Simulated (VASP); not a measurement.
# MgSe (I-4m2) in VASP: further runs, part 2 of 2

VASP 6.6.1.

## Step 3: Single point, r2SCAN (uniaxial z strain +2.0%)

The input, POSCAR:

```
MgSe
1.0
    0.0000000000      2.9735414862      3.0330123159
    2.9735414862      0.0000000000      3.0330123159
    2.9735414862      2.9735414862      0.0000000000
Mg Se
1 1
Direct
    0.0000000000      0.0000000000      0.0000000000
    0.2500000000      0.2500000000      0.2500000000
```

The input, INCAR.step1:

```
SYSTEM = MgSe
PREC = Accurate
ENCUT = 660
ISMEAR = 0
SIGMA = 0.01
LREAL = .FALSE.
LASPH = .TRUE.
NELM = 120
NBANDS = 11
GGA = PE
ALGO = Normal
EDIFF = 1E-5
LWAVE = .TRUE.
LCHARG = .FALSE.
GGA_COMPAT = .FALSE.
```

The input, INCAR.step2:

```
SYSTEM = MgSe
PREC = Accurate
ENCUT = 660
EDIFF = 1E-6
ISMEAR = 0
SIGMA = 0.01
LREAL = .FALSE.
LASPH = .TRUE.
NELM = 120
ALGO = Normal
ISIF = 2
LWAVE = .FALSE.
LCHARG = .FALSE.
METAGGA = R2SCAN
LMIXTAU = .TRUE.
NBANDS = 11
ISTART = 1
GGA_COMPAT = .FALSE.
```

The input, KPOINTS:

```
Automatic mesh
0
G
  8 8 8
  0 0 0
```

Potentials or basis: VASP PAW PBE potentials, release 64 (Mg, Se).

Command:

```bash
> cat potpaw_PBE.64/Mg/POTCAR potpaw_PBE.64/Se/POTCAR > POTCAR
> cp INCAR.step1 INCAR
> mpirun -np 1 vasp_std > vasp.out
> cp INCAR.step2 INCAR
> mpirun -np 1 vasp_std > vasp.out
```

OUTCAR:

```text
SYSTEM = MgSe
   PREC = Accurate
   ENCUT = 660
   EDIFF = 1E-6
   ISMEAR = 0
   LREAL = .FALSE.
   LASPH = .TRUE.
   NELM = 120
   ISIF = 2
   METAGGA = R2SCAN
   ISTART = 1

 ion  position               nearest neighbor table
   1  0.000  0.000  0.000-   2 2.59   2 2.59   2 2.59   2 2.59
   2  0.250  0.250  0.250-   1 2.59   1 2.59   1 2.59   1 2.59

  LATTYP: Found a body centered tetragonal cell.
 ALAT       =     4.2052226981
 C/A-ratio  =     1.4424978336

  Lattice vectors:

 A1 = (  -2.9735414862,   0.0000000000,   3.0330123159)
 A2 = (   2.9735414862,   0.0000000000,   3.0330123159)
 A3 = (   0.0000000000,   2.9735414862,  -3.0330123159)

Analysis of symmetry for initial positions (statically):
=====================================================================
 Subroutine PRICEL returns:
 Original cell was already a primitive cell.

 Routine SETGRP: Setting up the symmetry group for a
 body centered tetragonal supercell.

 Subroutine GETGRP returns: Found  8 space group operations
 (whereof  8 operations were pure point group operations)
 out of a pool of 16 trial point group operations.

The static configuration has the point symmetry D_2d.

Analysis of symmetry for dynamics (positions and initial velocities):
=====================================================================
 Subroutine PRICEL returns:
 Original cell was already a primitive cell.

 Routine SETGRP: Setting up the symmetry group for a
 body centered tetragonal supercell.

 Subroutine GETGRP returns: Found  8 space group operations
 (whereof  8 operations were pure point group operations)
 out of a pool of 16 trial point group operations.

The dynamic configuration has the point symmetry D_2d.

 Subroutine INISYM returns: Found  8 space group operations
 (whereof  8 operations are pure point group operations),
 and found     1 'primitive' translations

----------------------------------------------------------------------------------------

                                     Primitive cell

[... 118 lines left out ...]
   IVDW    =     0    specifies the selected vdW correction
   LEPSILON=     F    determine dielectric tensor
   LRPA    =     F    only Hartree local field effects (RPA)
 non-spin polarized calculation
 Gauss-broadening in eV      SIGMA  =   0.01
  energy-cutoff  :      660.00
  volume of cell :       53.64
 maximum number of plane-waves:      2100
   NGX = 17   NGY = 17   NGZ = 17

 number of electron       8.0000000 magnetization

 Free energy of the ion-electron system (eV)
  ---------------------------------------------------
  ext. energy  EPLUGINS =         0.00000000
  ---------------------------------------------------
  free energy    TOTEN  =       -21.39432407 eV

  energy without entropy =      -21.39432407  energy(sigma->0) =      -21.39432407

 E-fermi :   0.3828     XC(G=0):  -8.4596

 val. band max:        0.2644103155   @ k =   0.0000   0.0000   0.0000
 cond. band min:       3.4690518865   @ k =   0.0000   0.0000   0.0000
 fundamental gap:      3.2046415710
 Fermi energy:         0.3827969514

 k-point     1 :       0.0000    0.0000    0.0000
  band No.  band energies     occupation
      1     -11.6929      2.00000
      2       0.2064      2.00000
      3       0.2644      2.00000
      4       0.2644      2.00000
      5       3.4691      0.00000
      6       7.9571      0.00000
      7       7.9614      0.00000
      8       7.9614      0.00000
      9      10.9540      0.00000
     10      11.2964      0.00000
     11      12.7208      0.00000
[... 309 lines left out ...]
 k-point    24 :       0.3750   -0.0000    0.1250
  band No.  band energies     occupation
      1     -11.2461      2.00000
      2      -2.2624      2.00000
      3      -0.3100      2.00000
      4      -0.2455      2.00000
      5       5.5604      0.00000
      6       7.3211      0.00000
      7       8.1865      0.00000
      8       8.4995      0.00000
      9      10.8877      0.00000
     10      12.4839      0.00000
     11      12.7305      0.00000

 [... further k-points ...]

------------------------ aborting loop because EDIFF is reached ----------------------------------------

  FORCE on cell =-STRESS in cart. coord.  units (eV):
  Direction    XX          YY          ZZ          XY          YZ          ZX
  --------------------------------------------------------------------------------------
  -------------------------------------------------------------------------------------
  Total       -0.3402228     -0.3402228     -0.4889707      0.0000000      0.0000000      0.0000000
  in kB      -10.1629981    -10.1629981    -14.6063332      0.0000000      0.0000000      0.0000000
  external PRESSURE =     -11.6441098 kB  Pullay stress =       0.0000000 kB

 VOLUME and BASIS-vectors are now :
 -----------------------------------------------------------------------------
  energy-cutoff  :      660.00
  volume of cell :       53.64
      direct lattice vectors                 reciprocal lattice vectors
     0.000000000  2.973541486  3.033012316    -0.168149663  0.168149663  0.164852611
     2.973541486  0.000000000  3.033012316     0.168149663 -0.168149663  0.164852611
     2.973541486  2.973541486  0.000000000     0.168149663  0.168149663 -0.164852611

 POSITION                                       TOTAL-FORCE (eV/Angst)
 -----------------------------------------------------------------------------------
      0.00000      0.00000      0.00000         0.000000      0.000000     -0.000000
      1.48677      1.48677      1.51651        -0.000000     -0.000000      0.000000
 -----------------------------------------------------------------------------------
    total drift:                                0.000000      0.000000      0.000000

  FREE ENERGIE OF THE ION-ELECTRON SYSTEM (eV)
  ---------------------------------------------------
  free  energy   TOTEN  =       -21.3943240714 eV

  energy  without entropy=      -21.3943240714  energy(sigma->0) =      -21.39432407
```

OSZICAR.step1:

```text
N       E                     dE             d eps       ncg     rms          rms(c)
DAV:   1     0.291376745020E+02    0.29138E+02   -0.36587E+03  1298   0.687E+02
DAV:   2    -0.560633555806E+01   -0.34744E+02   -0.33257E+02  1601   0.978E+01
DAV:   3    -0.785908922051E+01   -0.22528E+01   -0.22493E+01  1584   0.281E+01
DAV:   4    -0.787610950059E+01   -0.17020E-01   -0.17019E-01  1562   0.293E+00
DAV:   5    -0.787625741977E+01   -0.14792E-03   -0.14792E-03  1549   0.271E-01    0.297E+00
DAV:   6    -0.754788999086E+01    0.32837E+00   -0.69950E-01  1424   0.293E+00    0.179E+00
DAV:   7    -0.751371777066E+01    0.34172E-01   -0.25690E-01  1499   0.192E+00    0.101E+00
DAV:   8    -0.751930476130E+01   -0.55870E-02   -0.15032E-02  1493   0.639E-01    0.372E-01
DAV:   9    -0.751903063977E+01    0.27412E-03   -0.56943E-04  1511   0.113E-01    0.198E-01
DAV:  10    -0.751914422213E+01   -0.11358E-03   -0.58387E-04  1445   0.101E-01    0.276E-02
DAV:  11    -0.751915620460E+01   -0.11982E-04   -0.64381E-05  1538   0.317E-02    0.295E-02
DAV:  12    -0.751915791305E+01   -0.17084E-05   -0.84454E-06  1490   0.124E-02
   1 F= -.75191579E+01 E0= -.75191579E+01  d E =-.647454E-18
```

Run time: 88 s. Hardware: 1 thread of Intel Xeon 6975P-C (Granite Rapids), shared host; peak memory 0.25 GiB.

What came out:

- Free energy: -21.3943 eV
- Pressure: -1.2 GPa
- Band gap on the k mesh: 3.20 eV

Caveat: the cell differs from its parent crystal (uniaxial z strain +2.0%); the PAW data sets were made with another functional, which shifts forces and pressure a little.
